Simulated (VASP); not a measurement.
# ZnS in VASP: further runs

Runs on ZnS. Level: r2SCAN. Tasks: single point.

All numbers are computed with VASP 6.6.1; they aren't measurements. Logs are shortened: lines on timing, memory, paths and dates and some standing lists are left out, and cuts for length are marked.

## Step 1: The cell of the first run

It takes space group F-43m (No. 216, cubic). The conventional cell has a = 5.389 Å, b = 5.389 Å, c = 5.389 Å, α = 90.00°, β = 90.00°, γ = 90.00°. Within 3.1 Å of Zn (site symmetry -43m) lie 4 S at 2.33 Å. Within 3.1 Å of S (site symmetry -43m) lie 4 Zn at 2.33 Å.

## Step 2: Single point, r2SCAN

The input, POSCAR:

```
ZnS
1.0
    2.6945169102      2.6945169102      0.0000000000
   -2.6945169102      2.6945169102      0.0000000000
    0.0000000000      2.6945169102      2.6945169102
Zn S
1 1
Direct
    0.7500000000      0.2500000000      0.5000000000
    0.0000000000      0.0000000000      0.0000000000
```

The input, INCAR.step1:

```
SYSTEM = ZnS
  ALGO = Normal
  EDIFF = 1E-4
  ENCUT = 520
  GGA = PE
  ISMEAR = 0
  LASPH = .True.
  LCHARG = .False.
  LREAL = .False.
  LWAVE = .True.
  NBANDS = 16
  NELM = 100
  PREC = Accurate
  SIGMA = 0.01
```

The input, INCAR.step2:

```
SYSTEM = ZnS
  ALGO = Normal
  EDIFF = 1E-6
  ENCUT = 520
  ISIF = 2
  ISMEAR = 0
  ISTART = 1
  LASPH = .True.
  LCHARG = .False.
  LMIXTAU = .True.
  LREAL = .False.
  LWAVE = .False.
  METAGGA = R2SCAN
  NBANDS = 16
  NELM = 100
  PREC = Accurate
  SIGMA = 0.01
```

The input, KPOINTS:

```
k-points
0
Gamma
  8 8 8
  0 0 0
```

Potentials or basis: VASP PAW PBE potentials, release 64 (Zn, S).

Run with:

```bash
$ cat potpaw_PBE.64/Zn/POTCAR potpaw_PBE.64/S/POTCAR > POTCAR
$ cp INCAR.step1 INCAR
$ mpirun -np 1 vasp_std > vasp.out
$ cp INCAR.step2 INCAR
$ mpirun -np 1 vasp_std > vasp.out
```

OUTCAR:

```text
SYSTEM = ZnS
   EDIFF = 1E-6
   ENCUT = 520
   ISIF = 2
   ISMEAR = 0
   ISTART = 1
   LASPH = .True.
   LREAL = .False.
   METAGGA = R2SCAN
   NELM = 100
   PREC = Accurate

 ion  position               nearest neighbor table
   1  0.750  0.250  0.500-   2 2.33   2 2.33   2 2.33   2 2.33
   2  0.000  0.000  0.000-   1 2.33   1 2.33   1 2.33   1 2.33

  LATTYP: Found a face centered cubic cell.
 ALAT       =     5.3890338204

  Lattice vectors:

 A1 = (   0.0000000000,   2.6945169102,   2.6945169102)
 A2 = (   2.6945169102,   0.0000000000,   2.6945169102)
 A3 = (   2.6945169102,   2.6945169102,   0.0000000000)

Analysis of symmetry for initial positions (statically):
=====================================================================
 Subroutine PRICEL returns:
 Original cell was already a primitive cell.

 Routine SETGRP: Setting up the symmetry group for a
 face centered cubic supercell.

 Subroutine GETGRP returns: Found 24 space group operations
 (whereof 24 operations were pure point group operations)
 out of a pool of 48 trial point group operations.

The static configuration has the point symmetry T_d .

Analysis of symmetry for dynamics (positions and initial velocities):
=====================================================================
 Subroutine PRICEL returns:
 Original cell was already a primitive cell.

 Routine SETGRP: Setting up the symmetry group for a
 face centered cubic supercell.

 Subroutine GETGRP returns: Found 24 space group operations
 (whereof 24 operations were pure point group operations)
 out of a pool of 48 trial point group operations.

The dynamic configuration has the point symmetry T_d .

 Subroutine INISYM returns: Found 24 space group operations
 (whereof 24 operations are pure point group operations),
 and found     1 'primitive' translations

----------------------------------------------------------------------------------------

                                     Primitive cell

  volume of cell :      39.1267

  direct lattice vectors                    reciprocal lattice vectors
     2.694516910  2.694516910  0.000000000     0.185562020  0.185562020 -0.185562020
    -2.694516910  2.694516910  0.000000000    -0.185562020  0.185562020 -0.185562020
     0.000000000  2.694516910  2.694516910     0.000000000  0.000000000  0.371124039

  length of vectors
     3.810622358  3.810622358  3.810622358     0.321402846  0.321402846  0.371124039
[... 80 lines left out ...]
   NELM   =    100;   NELMIN=  2; NELMDL=  0     # of ELM steps
   EDIFF  = 0.1E-05   stopping-criterion for ELM
   LREAL  =      F    real-space projection
   EDIFFG = 0.1E-04   stopping-criterion for IOM
   NSW    =      0    number of steps for IOM
   IBRION =     -1    ionic relax: 0-MD 1-quasi-New 2-CG
   NFREE  =      0    steps in history (QN), initial steepest desc. (CG)
   ISIF   =      2    stress and relaxation
   ISYM   =      2    0-nonsym 1-usesym 2-fastsym
   POTIM  = 0.5000    time-step for ionic-motion
   TEBEG  =    0.0;   TEEND  =   0.0 temperature during run
   PSTRESS=    0.0 pullay stress
   NELECT =      18.0000    total number of electrons
   NUPDOWN=      -1.0000    fix difference up-down
   EMIN   =  10.00;   EMAX   =-10.00  energy-range for DOS
   EFERMI =   0.00;   METHOD = LEGACY
   ISMEAR =     0;   SIGMA  =   0.01  broadening in eV -4-tet -1-fermi 0-gaus
   EFERMI_NEDOS =   21; number of points for ismear=-14 and -15
   IALGO  =     38    algorithm
   IMIX   =      4    mixing-type and parameters
     AMIX     =   0.40;   BMIX     =  1.00
     AMIX_MAG =   1.60;   BMIX_MAG =  1.00
  volume/ion in A,a.u.               =      19.56       132.02
  Fermi-wavevector in a.u.,A,eV,Ry     =   1.263790  2.388216 21.730735  1.597164
  Thomas-Fermi vector in A             =   2.397128
   LORBIT       =      0    0 simple, 1 ext, 2 COOP (PROOUT), +10 PAW based schemes
   METAGGA = R2SCAN    functional components
   LHFCALC =     F    Hartree Fock is set to
   AEXX    =    0.0000 exact exchange contribution
   IVDW    =     0    specifies the selected vdW correction
   LEPSILON=     F    determine dielectric tensor
   LRPA    =     F    only Hartree local field effects (RPA)
 non-spin polarized calculation
 Gauss-broadening in eV      SIGMA  =   0.01
  energy-cutoff  :      520.00
  volume of cell :       39.13
 maximum number of plane-waves:      1067
   NGX = 15   NGY = 15   NGZ = 15

 number of electron      18.0000006 magnetization

 Free energy of the ion-electron system (eV)
  ---------------------------------------------------
  ext. energy  EPLUGINS =         0.00000000
  ---------------------------------------------------
  free energy    TOTEN  =       -18.86622161 eV

  energy without entropy =      -18.86622161  energy(sigma->0) =      -18.86622161

 E-fermi :   1.9781     XC(G=0): -10.3263

 val. band max:        1.9093484994   @ k =   0.0000   0.0000   0.0000
 cond. band min:       4.6227518094   @ k =   0.0000   0.0000   0.0000
 fundamental gap:      2.7134033099
 Fermi energy:         1.9781304059

 k-point     1 :       0.0000    0.0000    0.0000
  band No.  band energies     occupation
      1     -11.8261      2.00000
      2      -4.6235      2.00000
      3      -4.6235      2.00000
      4      -4.6234      2.00000
      5      -4.0668      2.00000
      6      -4.0667      2.00000
[... 433 lines left out ...]
      3      -4.4215      2.00000
      4      -4.1275      2.00000
      5      -4.0555      2.00000
      6      -3.7975      2.00000
[... 8 lines left out ...]
     15      16.0912      0.00000
     16      16.9605      0.00000

 [... further k-points ...]

------------------------ aborting loop because EDIFF is reached ----------------------------------------

  FORCE on cell =-STRESS in cart. coord.  units (eV):
  Direction    XX          YY          ZZ          XY          YZ          ZX
  --------------------------------------------------------------------------------------
  -------------------------------------------------------------------------------------
  Total        0.0009672      0.0009672      0.0009672      0.0000000     -0.0000000      0.0000000
  in kB        0.0396061      0.0396061      0.0396061      0.0000000     -0.0000000      0.0000000
  external PRESSURE =       0.0396061 kB  Pullay stress =       0.0000000 kB

 VOLUME and BASIS-vectors are now :
 -----------------------------------------------------------------------------
  energy-cutoff  :      520.00
  volume of cell :       39.13
      direct lattice vectors                 reciprocal lattice vectors
     2.694516910  2.694516910  0.000000000     0.185562020  0.185562020 -0.185562020
    -2.694516910  2.694516910  0.000000000    -0.185562020  0.185562020 -0.185562020
     0.000000000  2.694516910  2.694516910     0.000000000  0.000000000  0.371124039

 POSITION                                       TOTAL-FORCE (eV/Angst)
 -----------------------------------------------------------------------------------
      1.34726      4.04178      1.34726         0.000000     -0.000000     -0.000000
      0.00000      0.00000      0.00000        -0.000000      0.000000      0.000000
 -----------------------------------------------------------------------------------
    total drift:                                0.000028      0.000000      0.000000

  FREE ENERGIE OF THE ION-ELECTRON SYSTEM (eV)
  ---------------------------------------------------
  free  energy   TOTEN  =       -18.8662216061 eV

  energy  without entropy=      -18.8662216061  energy(sigma->0) =      -18.86622161
```

Wall time 87 s (1 thread of AMD EPYC 7R13 (Zen 3), shared host); peak memory 0.14 GiB.

Results:

```
Free energy            : -18.8662 eV
Pressure               : 0.0 GPa
Band gap on the k mesh : 2.71 eV
```

Caveat: the PAW data sets were made with another functional, which shifts forces and pressure a little.

## Step 3: Single point, r2SCAN (in-plane strain -0.02)

The input, POSCAR:

```
ZnS
1.0
    2.6406265720      2.6406265720      0.0000000000
   -2.6406265720      2.6406265720      0.0000000000
    0.0000000000      2.6406265720      2.7268511131
Zn S
1 1
Direct
    0.7500000000      0.2500000000      0.5000000000
    0.0000000000      0.0000000000      0.0000000000
```

The input, INCAR.step1:

```
PREC = Accurate
ENCUT = 520
ISMEAR = 0
SIGMA = 0.01
LREAL = False
LASPH = True
NELM = 60
NBANDS = 16
GGA = PE
ALGO = Normal
EDIFF = 1E-4
LWAVE = True
LCHARG = False
```

The input, INCAR.step2:

```
PREC = Accurate
ENCUT = 520
EDIFF = 1E-7
ISMEAR = 0
SIGMA = 0.01
LREAL = False
LASPH = True
NELM = 60
ALGO = Normal
ISIF = 2
LWAVE = False
LCHARG = False
METAGGA = R2SCAN
LMIXTAU = True
NBANDS = 16
ISTART = 1
```

The input, KPOINTS:

```
Automatic mesh
0
Gamma
  8 8 8
```

Potentials or basis: VASP PAW PBE potentials, release 64 (Zn, S).

Run with:

```bash
$ cat potpaw_PBE.64/Zn/POTCAR potpaw_PBE.64/S/POTCAR > POTCAR
$ cp INCAR.step1 INCAR
$ mpirun -np 1 vasp_std > vasp.out
$ cp INCAR.step2 INCAR
$ mpirun -np 1 vasp_std > vasp.out
```

OUTCAR:

```text
PREC = Accurate
   ENCUT = 520
   EDIFF = 1E-7
   ISMEAR = 0
   LREAL = False
   LASPH = True
   NELM = 60
   ISIF = 2
   METAGGA = R2SCAN
   ISTART = 1

 ion  position               nearest neighbor table
   1  0.750  0.250  0.500-   2 2.31   2 2.31   2 2.31   2 2.31
   2  0.000  0.000  0.000-   1 2.31   1 2.31   1 2.31   1 2.31

  LATTYP: Found a body centered tetragonal cell.
 ALAT       =     3.7344099113
 C/A-ratio  =     1.4603919644

  Lattice vectors:

 A1 = (   2.6406265720,   0.0000000000,  -2.7268511131)
 A2 = (  -2.6406265720,   0.0000000000,  -2.7268511131)
 A3 = (   0.0000000000,   2.6406265720,   2.7268511131)

Analysis of symmetry for initial positions (statically):
=====================================================================
 Subroutine PRICEL returns:
 Original cell was already a primitive cell.

 Routine SETGRP: Setting up the symmetry group for a
 body centered tetragonal supercell.

 Subroutine GETGRP returns: Found  8 space group operations
 (whereof  8 operations were pure point group operations)
 out of a pool of 16 trial point group operations.

The static configuration has the point symmetry D_2d.

Analysis of symmetry for dynamics (positions and initial velocities):
=====================================================================
 Subroutine PRICEL returns:
 Original cell was already a primitive cell.

 Routine SETGRP: Setting up the symmetry group for a
 body centered tetragonal supercell.

 Subroutine GETGRP returns: Found  8 space group operations
 (whereof  8 operations were pure point group operations)
 out of a pool of 16 trial point group operations.

The dynamic configuration has the point symmetry D_2d.

 Subroutine INISYM returns: Found  8 space group operations
 (whereof  8 operations are pure point group operations),
 and found     1 'primitive' translations

----------------------------------------------------------------------------------------

                                     Primitive cell

[... 111 lines left out ...]
  volume/ion in A,a.u.               =      19.01       128.31
  Fermi-wavevector in a.u.,A,eV,Ry     =   1.275843  2.410993 22.147225  1.627775
  Thomas-Fermi vector in A             =   2.408532
   LORBIT       =      0    0 simple, 1 ext, 2 COOP (PROOUT), +10 PAW based schemes
   METAGGA = R2SCAN    functional components
   LHFCALC =     F    Hartree Fock is set to
   AEXX    =    0.0000 exact exchange contribution
   IVDW    =     0    specifies the selected vdW correction
   LEPSILON=     F    determine dielectric tensor
   LRPA    =     F    only Hartree local field effects (RPA)
 non-spin polarized calculation
 Gauss-broadening in eV      SIGMA  =   0.01
  energy-cutoff  :      520.00
  volume of cell :       38.03
 maximum number of plane-waves:      1038
   NGX = 13   NGY = 13   NGZ = 15

 number of electron      18.0000021 magnetization

 Free energy of the ion-electron system (eV)
  ---------------------------------------------------
  ext. energy  EPLUGINS =         0.00000000
  ---------------------------------------------------
  free energy    TOTEN  =       -18.85493845 eV

  energy without entropy =      -18.85493845  energy(sigma->0) =      -18.85493845

 E-fermi :   2.3465     XC(G=0): -10.4725

 val. band max:        2.2254240663   @ k =   0.0000   0.0000   0.0000
 cond. band min:       5.0287348372   @ k =   0.0000   0.0000   0.0000
 fundamental gap:      2.8033107709
 Fermi energy:         2.3465151830

 k-point     1 :       0.0000    0.0000    0.0000
  band No.  band energies     occupation
      1     -11.7612      2.00000
      2      -4.4826      2.00000
      3      -4.4621      2.00000
      4      -4.4620      2.00000
      5      -3.8809      2.00000
      6      -3.8714      2.00000
[... 433 lines left out ...]
      3      -4.3476      2.00000
      4      -4.3393      2.00000
      5      -3.8948      2.00000
      6      -3.8335      2.00000
[... 8 lines left out ...]
     15      15.3908      0.00000
     16      16.1167      0.00000

 [... further k-points ...]

------------------------ aborting loop because EDIFF is reached ----------------------------------------

  FORCE on cell =-STRESS in cart. coord.  units (eV):
  Direction    XX          YY          ZZ          XY          YZ          ZX
  --------------------------------------------------------------------------------------
  -------------------------------------------------------------------------------------
  Total        0.6806050      0.6806050      0.3460942      0.0000000      0.0000000      0.0000000
  in kB       28.6747965     28.6747965     14.5814098      0.0000000      0.0000000      0.0000000
  external PRESSURE =      23.9770009 kB  Pullay stress =       0.0000000 kB

 VOLUME and BASIS-vectors are now :
 -----------------------------------------------------------------------------
  energy-cutoff  :      520.00
  volume of cell :       38.03
      direct lattice vectors                 reciprocal lattice vectors
     2.640626572  2.640626572  0.000000000     0.189349000  0.189349000 -0.183361680
    -2.640626572  2.640626572  0.000000000    -0.189349000  0.189349000 -0.183361680
     0.000000000  2.640626572  2.726851113     0.000000000  0.000000000  0.366723359

 POSITION                                       TOTAL-FORCE (eV/Angst)
 -----------------------------------------------------------------------------------
      1.32031      3.96094      1.36343         0.000000      0.000000      0.000000
      0.00000      0.00000      0.00000         0.000000     -0.000000      0.000000
 -----------------------------------------------------------------------------------
    total drift:                                0.000054      0.000000     -0.000000

  FREE ENERGIE OF THE ION-ELECTRON SYSTEM (eV)
  ---------------------------------------------------
  free  energy   TOTEN  =       -18.8549384491 eV

  energy  without entropy=      -18.8549384491  energy(sigma->0) =      -18.85493845
```

OUTCAR.step1:

```text
PREC = Accurate
   ENCUT = 520
   ISMEAR = 0
   LREAL = False
   LASPH = True
[... 678 lines left out ...]
      1.32031      3.96094      1.36343        -0.000000     -0.000000      0.000000
      0.00000      0.00000      0.00000         0.000000      0.000000      0.000000
 -----------------------------------------------------------------------------------
    total drift:                                0.000001      0.000000     -0.000000

  FREE ENERGIE OF THE ION-ELECTRON SYSTEM (eV)
  ---------------------------------------------------
  free  energy   TOTEN  =        -6.8146835516 eV

  energy  without entropy=       -6.8146835516  energy(sigma->0) =       -6.81468355
```

OSZICAR.step1:

```text
N       E                     dE             d eps       ncg     rms          rms(c)
DAV:   1     0.832058155531E+02    0.83206E+02   -0.85887E+03  1896   0.134E+03
DAV:   2    -0.204299832541E+01   -0.85249E+02   -0.79152E+02  2192   0.262E+02
DAV:   3    -0.719513232199E+01   -0.51521E+01   -0.51305E+01  2360   0.602E+01
DAV:   4    -0.724475998886E+01   -0.49628E-01   -0.49617E-01  2336   0.618E+00
DAV:   5    -0.724525950713E+01   -0.49952E-03   -0.49951E-03  2432   0.596E-01    0.735E+00
DAV:   6    -0.683695901543E+01    0.40830E+00   -0.74157E-01  2800   0.307E+01    0.571E+00
DAV:   7    -0.681510462298E+01    0.21854E-01   -0.26279E-01  2328   0.472E+00    0.288E+00
DAV:   8    -0.681434194076E+01    0.76268E-03   -0.55092E-03  2472   0.102E+00    0.763E-01
DAV:   9    -0.681452977499E+01   -0.18783E-03   -0.13620E-03  2344   0.290E-01    0.907E-02
DAV:  10    -0.681468110620E+01   -0.15133E-03   -0.19351E-04  2256   0.102E-01    0.312E-02
DAV:  11    -0.681468355160E+01   -0.24454E-05   -0.27816E-05  1352   0.406E-02
   1 F= -.68146836E+01 E0= -.68146836E+01  d E =-.255399E-72
```

Run time: 2.9 min. Hardware: 1 thread of AMD EPYC 7R13 (Zen 3), shared host; peak memory 0.15 GiB.

What came out:

| Quantity | Value |
| --- | --- |
| Free energy | -18.8549 eV |
| Pressure | 2.4 GPa |
| Band gap on the k mesh | 2.80 eV |

Stress tensor (GPa, compression positive):
```
2.87 0.00 0.00
0.00 2.87 0.00
0.00 0.00 1.46
```

Caveat: the cell differs from its parent crystal (in-plane strain -0.02); the PAW data sets were made with another functional, which shifts forces and pressure a little.

## Step 4: Single point, r2SCAN (in-plane strain -0.02, then relaxed in part)

POSCAR, as its differences from that of step 3:

```diff
@@ -4,3 +4,3 @@
    -2.6406265720      2.6406265720      0.0000000000
-    0.0000000000      2.6406265720      2.7268511131
+    0.0000000000      2.6406265720      2.7576162290
 Zn S
```

The input, INCAR.step1:

```
SYSTEM = ZnS
PREC = Accurate ; ENCUT = 520
ISMEAR = 0 ; SIGMA = 0.01
LREAL = .FALSE. ; LASPH = .TRUE.
NELM = 80 ; NBANDS = 16
GGA = PE ; ALGO = Normal
EDIFF = 1E-4 ; LWAVE = .TRUE.
LCHARG = .FALSE.
```

The input, INCAR.step2:

```
SYSTEM = ZnS
PREC = Accurate ; ENCUT = 520
EDIFF = 1E-6 ; ISMEAR = 0
SIGMA = 0.01 ; LREAL = .FALSE.
LASPH = .TRUE. ; NELM = 80
ALGO = Normal ; ISIF = 2
LWAVE = .FALSE. ; LCHARG = .FALSE.
METAGGA = R2SCAN ; LMIXTAU = .TRUE.
NBANDS = 16 ; ISTART = 1
```

The input, KPOINTS:

```
Automatic mesh
0
G
  8 8 8
  0 0 0
```

Run with:

```bash
$ cat potpaw_PBE.64/Zn/POTCAR potpaw_PBE.64/S/POTCAR > POTCAR
$ cp INCAR.step1 INCAR
$ mpirun -np 1 vasp_std > vasp.out
$ cp INCAR.step2 INCAR
$ mpirun -np 1 vasp_std > vasp.out
```

It took 2.3 min on 1 thread of AMD EPYC 7R13 (Zen 3), shared host; peak memory 0.15 GiB.

The run converged. Its results:

```
Free energy            : -18.8569 eV
Pressure               : 1.4 GPa
Band gap on the k mesh : 2.73 eV
```

Stress tensor (GPa, compression positive):
```
2.06 0.00 0.00
0.00 2.06 0.00
0.00 0.00 0.06
```

Levels at points of the mesh, in eV from the valence-band top:
| k point | band 6 | band 7 | band 8 | band 9 | band 10 | band 11 | band 12 | band 13 |
| --- | --- | --- | --- | --- | --- | --- | --- | --- |
| (0.00, 0.00, 0.00) | -6.08 | -0.17 | 0.00 | 0.00 | 2.73 | 6.84 | 6.84 | 6.84 |
| (0.50, 0.00, 0.00) | -5.88 | -5.61 | -1.11 | -0.85 | 3.78 | 7.17 | 7.53 | 9.47 |
| (0.50, 0.50, 0.00) | -5.83 | -4.68 | -2.56 | -2.45 | 3.54 | 4.28 | 12.06 | 12.65 |
| (0.00, 0.00, 0.50) | -5.91 | -4.94 | -2.27 | -2.27 | 3.79 | 4.72 | 11.55 | 13.01 |

Caveat: the cell differs from its parent crystal (in-plane strain -0.02, then relaxed in part); the PAW data sets were made with another functional, which shifts forces and pressure a little.

## Step 5: Overview

```csv
cell,gap on the mesh (eV),pressure (GPa)
"a = 3.811 Å, angles 60.0, 60.0, 90.0°, 2 atoms",2.71,0.0
"a = 3.734, b = 3.734, c = 3.796 Å, angles 60.5, 60.5, 90.0°, 2 atoms",2.80,2.4
"a = 3.734, b = 3.734, c = 3.818 Å, angles 60.7, 60.7, 90.0°, 2 atoms",2.73,1.4
```

Alike in all rows: task single point; level r2SCAN; potentials or basis VASP PAW PBE potentials, release 64 (Zn, S); no spin polarisation; k mesh 8 × 8 × 8; cutoff (eV) 520; smearing gaussian 0.01 eV.

Caveats: the PAW data sets were made with another functional, which shifts forces and pressure a little.

Total energies depend on the potentials used, so only differences within one code and one set of settings carry meaning.
